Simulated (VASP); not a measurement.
# SrHfCl6 (R-3) in VASP: single point with PBEsol

Aim: the single point of SrHfCl6 with PBEsol.

All numbers are computed with VASP 6.6.1; they aren't measurements. Logs are shortened: lines on timing, memory, paths and dates and some standing lists are left out, and cuts for length are marked.

## Step 1: The cell of the first run

The structure is trigonal, space group R-3 (No. 148). Conventional cell: a = 11.013 Å, b = 11.013 Å, c = 7.278 Å, α = 90.00°, β = 90.00°, γ = 120.00°. Within 3.8 Å of Sr (site symmetry -3) lie 6 Cl at 2.92 Å and 2 Hf at 3.64 Å. Hf (site symmetry -3) has 6 Cl at 2.45 Å within 3.2 Å. Cl (site symmetry 1) has 1 Hf at 2.45 Å and 1 Sr at 2.92 Å within 3.2 Å.

## Step 2: Single point, PBEsol

Contents of INCAR:

```
PREC = Accurate
ENCUT = 520
EDIFF = 1E-6
ISMEAR = -1
SIGMA = 0.03
LREAL = F
LASPH = T
NELM = 60
ALGO = Normal
ISIF = 2
LWAVE = F
LCHARG = F
GGA = PS
NBANDS = 41
```

Contents of KPOINTS:

```
regular mesh
0
Gamma
  4 4 4
```

Contents of POSCAR:

```
SrHfCl6
1.0
    5.5066005577      3.1792373130      2.4260189952
   -5.5066005577      3.1792373130      2.4260189952
    0.0000000000     -6.3584746300      2.4260189900
Sr Hf Cl
1 1 6
Direct
    0.0000000000      0.0000000000      0.0000000000
    0.5000000000      0.5000000000      0.5000000000
    0.4850206630      0.2759774036      0.1318982658
    0.2759774036      0.1318982658      0.4850206630
    0.8681017342      0.5149793370      0.7240225964
    0.7240225964      0.8681017342      0.5149793370
    0.5149793370      0.7240225964      0.8681017342
    0.1318982658      0.4850206630      0.2759774036
```

Potentials or basis: VASP PAW PBE potentials, release 64 (Sr_sv, Hf_pv, Cl).

Command:

```bash
$ cat potpaw_PBE.64/Sr_sv/POTCAR potpaw_PBE.64/Hf_pv/POTCAR potpaw_PBE.64/Cl/POTCAR > POTCAR
$ mpirun -np 1 vasp_std > vasp.out
```

OUTCAR:

```text
PREC = Accurate
   ENCUT = 520
   EDIFF = 1E-6
   ISMEAR = -1
   LREAL = F
   LASPH = T
   NELM = 60
   ISIF = 2
   GGA = PS

 ion  position               nearest neighbor table
   1  0.000  0.000  0.000-   5 2.92   8 2.92   7 2.92   3 2.92   4 2.92   6 2.92   2 3.64   2 3.64

   2  0.500  0.500  0.500-   5 2.45   8 2.45   6 2.45   4 2.45   7 2.45   3 2.45   1 3.64   1 3.64

   3  0.485  0.276  0.132-   2 2.45   1 2.92
   4  0.276  0.132  0.485-   2 2.45   1 2.92
   5  0.868  0.515  0.724-   2 2.45   1 2.92
   6  0.724  0.868  0.515-   2 2.45   1 2.92
   7  0.515  0.724  0.868-   2 2.45   1 2.92
   8  0.132  0.485  0.276-   2 2.45   1 2.92

  LATTYP: Found a trigonal (rhomboedric) cell.
 ALAT       =     6.8055688785
 COS(alpha) =    -0.3093877601

  Lattice vectors:

 A1 = (   5.5066005577,   3.1792373130,   2.4260189952)
 A2 = (  -5.5066005577,   3.1792373130,   2.4260189952)
 A3 = (   0.0000000000,  -6.3584746300,   2.4260189900)

Analysis of symmetry for initial positions (statically):
=====================================================================
 Subroutine PRICEL returns:
 Original cell was already a primitive cell.

 Routine SETGRP: Setting up the symmetry group for a
 trigonal (rhombohedral) supercell.

 Subroutine GETGRP returns: Found  6 space group operations
 (whereof  6 operations were pure point group operations)
 out of a pool of 12 trial point group operations.

The static configuration has the point symmetry S_6 .

Analysis of symmetry for dynamics (positions and initial velocities):
=====================================================================
 Subroutine PRICEL returns:
 Original cell was already a primitive cell.

 Routine SETGRP: Setting up the symmetry group for a
 trigonal (rhombohedral) supercell.

 Subroutine GETGRP returns: Found  6 space group operations
 (whereof  6 operations were pure point group operations)
 out of a pool of 12 trial point group operations.

The dynamic configuration has the point symmetry S_6 .

 Subroutine INISYM returns: Found  6 space group operations
 (whereof  6 operations are pure point group operations),
 and found     1 'primitive' translations

----------------------------------------------------------------------------------------

                                     Primitive cell

  volume of cell :     254.8308

  direct lattice vectors                    reciprocal lattice vectors
     5.506600558  3.179237313  2.426018995     0.090800122  0.052423475  0.137399309
    -5.506600558  3.179237313  2.426018995    -0.090800122  0.052423475  0.137399309
     0.000000000 -6.358474630  2.426018990     0.000000000 -0.104846949  0.137399309

  length of vectors
     6.805568878  6.805568878  6.805568879     0.172833599  0.172833599  0.172833599

  position of ions in fractional coordinates (direct lattice)
     0.000000000  0.000000000  0.000000000
     0.500000000  0.500000000  0.500000000
     0.485020663  0.275977404  0.131898266
     0.275977404  0.131898266  0.485020663
     0.868101734  0.514979337  0.724022596
     0.724022596  0.868101734  0.514979337
     0.514979337  0.724022596  0.868101734
     0.131898266  0.485020663  0.275977404

  ion indices of the primitive-cell ions
   primitive index   ion index
                 1           1
                 2           2
                 3           3
                 4           4
                 5           5
                 6           6
                 7           7
                 8           8

----------------------------------------------------------------------------------------

 KPOINTS: regular mesh

Automatic generation of k-mesh.
 Grid dimensions read from file:
 generate k-points for:    4    4    4

 Generating k-lattice:

  Cartesian coordinates                     Fractional coordinates (reciprocal lattice)
     0.022700030  0.013105869  0.034349827     0.250000000 -0.000000000 -0.000000000
    -0.022700030  0.013105869  0.034349827    -0.000000000  0.250000000 -0.000000000
     0.000000000 -0.026211737  0.034349827     0.000000000  0.000000000  0.250000000

  Length of vectors
     0.043208400  0.043208400  0.043208400

  Shift w.r.t. Gamma in fractional coordinates (k-lattice)
     0.000000000  0.000000000  0.000000000

 Subroutine IBZKPT returns following result:
 ===========================================

 Found     14 irreducible k-points:

 Following reciprocal coordinates:
            Coordinates               Weight
  0.000000  0.000000  0.000000      1.000000
  0.250000  0.000000  0.000000      6.000000
  0.500000  0.000000  0.000000      3.000000
  0.250000  0.250000  0.000000      6.000000
  0.500000  0.250000  0.000000      6.000000
  0.500000  0.000000 -0.250000      6.000000
 -0.250000  0.250000  0.000000      6.000000
  0.500000  0.500000  0.000000      3.000000
  0.250000  0.250000  0.250000      2.000000
  0.500000  0.250000  0.250000      6.000000
 -0.250000  0.250000  0.250000      6.000000
  0.500000  0.500000  0.250000      6.000000
 -0.250000  0.500000  0.250000      6.000000
  0.500000  0.500000  0.500000      1.000000
   k-points           NKPTS =     14   k-points in BZ     NKDIM =     14   number of bands    NBANDS=     41
   number of dos      NEDOS =    301   number of ions     NIONS =      8
   total plane-waves  NPLWV = 157464
   dimension x,y,z NGX =    54 NGY =   54 NGZ =   54
   dimension x,y,z NGXF=   108 NGYF=  108 NGZF=  108
   ions per type =               1   1   6
   NGX,Y,Z   is equivalent  to a cutoff of  13.19, 13.19, 13.19 a.u.
   NGXF,Y,Z  is equivalent  to a cutoff of  26.38, 26.38, 26.38 a.u.
 SYSTEM =  unknown system
   PREC   = accura    normal or accurate (medium, high low for compatibility)
   ISTART =      0    job   : 0-new  1-cont  2-samecut
   ICHARG =      2    charge: 1-file 2-atom 10-const
   ISPIN  =      1    spin polarized calculation?
   LNONCOLLINEAR =      F non collinear calculations
   LSORBIT =      F    spin-orbit coupling
   LASPH  =      T    aspherical Exc in radial PAW
   ENCUT  =  520.0 eV  38.22 Ry    6.18 a.u.  12.65 12.65 12.65*2*pi/ulx,y,z
   NELM   =     60;   NELMIN=  2; NELMDL= -5     # of ELM steps
   EDIFF  = 0.1E-05   stopping-criterion for ELM
   LREAL  =      F    real-space projection
   EDIFFG = 0.1E-04   stopping-criterion for IOM
   NSW    =      0    number of steps for IOM
   IBRION =     -1    ionic relax: 0-MD 1-quasi-New 2-CG
   NFREE  =      0    steps in history (QN), initial steepest desc. (CG)
   ISIF   =      2    stress and relaxation
   ISYM   =      2    0-nonsym 1-usesym 2-fastsym
   POTIM  = 0.5000    time-step for ionic-motion
   TEBEG  =    0.0;   TEEND  =   0.0 temperature during run
   PSTRESS=    0.0 pullay stress
   NELECT =      62.0000    total number of electrons
   NUPDOWN=      -1.0000    fix difference up-down
   EMIN   =  10.00;   EMAX   =-10.00  energy-range for DOS
   EFERMI =   0.00;   METHOD = LEGACY
   ISMEAR =    -1;   SIGMA  =   0.03  broadening in eV -4-tet -1-fermi 0-gaus
   EFERMI_NEDOS =   21; number of points for ismear=-14 and -15
   IALGO  =     38    algorithm
   IMIX   =      4    mixing-type and parameters
     AMIX     =   0.40;   BMIX     =  1.00
     AMIX_MAG =   1.60;   BMIX_MAG =  1.00
  volume/ion in A,a.u.               =      31.85       214.96
  Fermi-wavevector in a.u.,A,eV,Ry     =   1.022009  1.931317 14.211319  1.044502
  Thomas-Fermi vector in A             =   2.155665
   LORBIT       =      0    0 simple, 1 ext, 2 COOP (PROOUT), +10 PAW based schemes
   GGA     = PS    functional components
   LHFCALC =     F    Hartree Fock is set to
   AEXX    =    0.0000 exact exchange contribution
   IVDW    =     0    specifies the selected vdW correction
   LEPSILON=     F    determine dielectric tensor
   LRPA    =     F    only Hartree local field effects (RPA)
 non-spin polarized calculation
  energy-cutoff  :      520.00
  volume of cell :      254.83
 maximum number of plane-waves:      6903
 NGX is ok and might be reduce to    54

 number of electron      61.9999999 magnetization

 Free energy of the ion-electron system (eV)
  ---------------------------------------------------
  ext. energy  EPLUGINS =         0.00000000
  ---------------------------------------------------
  free energy    TOTEN  =       -40.60033575 eV

  energy without entropy =      -40.60033575  energy(sigma->0) =      -40.60033575

 E-fermi :  -0.5461     XC(G=0):  -7.6758

 val. band max:       -1.2376844044   @ k =   0.2500   0.2500   0.2500
 cond. band min:       2.3861745385   @ k =   0.5000   0.5000   0.0000
 fundamental gap:      3.6238589429
 Fermi energy:        -0.5461296819

 k-point     1 :       0.0000    0.0000    0.0000
  band No.  band energies     occupation
      1     -34.2574      2.00000
      2     -30.9733      2.00000
      3     -30.9460      2.00000
      4     -30.9460      2.00000
      5     -16.5049      2.00000
      6     -16.3832      2.00000
[... 33 lines left out ...]
     40       6.6607      0.00000
     41       6.8984      0.00000

 k-point     2 :       0.2500    0.0000    0.0000
  band No.  band energies     occupation
      1     -34.2575      2.00000
      2     -30.9729      2.00000
      3     -30.9460      2.00000
      4     -30.9460      2.00000
      5     -16.5357      2.00000
      6     -16.3880      2.00000
[... 33 lines left out ...]
     40       6.2230      0.00000
     41       6.6585      0.00000

 k-point     3 :       0.5000    0.0000    0.0000
  band No.  band energies     occupation
      1     -34.2577      2.00000
      2     -30.9725      2.00000
      3     -30.9460      2.00000
      4     -30.9460      2.00000
      5     -16.5645      2.00000
      6     -16.3927      2.00000
[... 33 lines left out ...]
     40       6.3115      0.00000
     41       6.6216      0.00000

 k-point     4 :       0.2500    0.2500    0.0000
  band No.  band energies     occupation
      1     -34.2577      2.00000
      2     -30.9725      2.00000
      3     -30.9460      2.00000
      4     -30.9460      2.00000
      5     -16.5644      2.00000
      6     -16.3915      2.00000
[... 385 lines left out ...]
     40       6.6112      0.00000
     41       6.8659      0.00000

 k-point    13 :      -0.2500    0.5000    0.2500
  band No.  band energies     occupation
      1     -34.2577      2.00000
      2     -30.9725      2.00000
      3     -30.9460      2.00000
      4     -30.9460      2.00000
      5     -16.5632      2.00000
      6     -16.3935      2.00000
[... 33 lines left out ...]
     40       6.6478      0.00000
     41       6.7250      0.00000

 k-point    14 :       0.5000    0.5000    0.5000
  band No.  band energies     occupation
      1     -34.2577      2.00000
      2     -30.9725      2.00000
      3     -30.9460      2.00000
      4     -30.9460      2.00000
      5     -16.5620      2.00000
      6     -16.3943      2.00000
[... 33 lines left out ...]
     40       6.7557      0.00000
     41       6.7568      0.00000

------------------------ aborting loop because EDIFF is reached ----------------------------------------

  FORCE on cell =-STRESS in cart. coord.  units (eV):
  Direction    XX          YY          ZZ          XY          YZ          ZX
  --------------------------------------------------------------------------------------
  -------------------------------------------------------------------------------------
  Total       -0.3143831     -0.3143831     -0.3558064      0.0000000      0.0000000      0.0000000
  in kB       -1.9765954     -1.9765954     -2.2370329      0.0000003      0.0000000      0.0000000
  external PRESSURE =      -2.0634079 kB  Pullay stress =       0.0000000 kB

 VOLUME and BASIS-vectors are now :
 -----------------------------------------------------------------------------
  energy-cutoff  :      520.00
  volume of cell :      254.83
      direct lattice vectors                 reciprocal lattice vectors
     5.506600558  3.179237313  2.426018995     0.090800122  0.052423475  0.137399309
    -5.506600558  3.179237313  2.426018995    -0.090800122  0.052423475  0.137399309
     0.000000000 -6.358474630  2.426018990     0.000000000 -0.104846949  0.137399309

 POSITION                                       TOTAL-FORCE (eV/Angst)
 -----------------------------------------------------------------------------------
      0.00000      0.00000      0.00000        -0.000000      0.000000      0.000000
      0.00000     -0.00000      3.63903        -0.000000      0.000000      0.000000
      1.15112      1.58072      2.16618        -0.023929     -0.033581      0.053973
      0.79339     -1.78726      2.16618        -0.017118      0.037514      0.053973
      1.94450     -0.20654      5.11187        -0.041047      0.003933     -0.053973
     -0.79339      1.78726      5.11187         0.017118     -0.037514     -0.053973
     -1.15112     -1.58072      5.11187         0.023929      0.033581     -0.053973
     -1.94450      0.20654      2.16618         0.041047     -0.003933      0.053973
 -----------------------------------------------------------------------------------
    total drift:                               -0.000000     -0.000000      0.000000

  FREE ENERGIE OF THE ION-ELECTRON SYSTEM (eV)
  ---------------------------------------------------
  free  energy   TOTEN  =       -40.6003357476 eV

  energy  without entropy=      -40.6003357476  energy(sigma->0) =      -40.60033575
```

Wall time 4.6 min (1 thread of Oxide Virtual Turin-like, shared host); peak memory 0.42 GiB.

What came out:

* Free energy: -40.6003 eV
* Pressure: -0.2 GPa
* Largest force: 0.068 eV/Å
* Band gap on the k mesh: 3.62 eV (least direct gap 3.70 eV)

Forces in eV/Å, atoms in the order of the input:
```
Sr   0.000  0.000  0.000
Hf   0.000  0.000  0.000
Cl  -0.024 -0.034  0.054
Cl  -0.017  0.038  0.054
Cl  -0.041  0.004 -0.054
Cl   0.017 -0.038 -0.054
Cl   0.024  0.034 -0.054
Cl   0.041 -0.004  0.054
```

Caveat: the PAW data sets were made with another functional, which shifts forces and pressure a little; spin-orbit coupling is left out, which moves the levels of the heavy elements. A k mesh can miss the band edges.
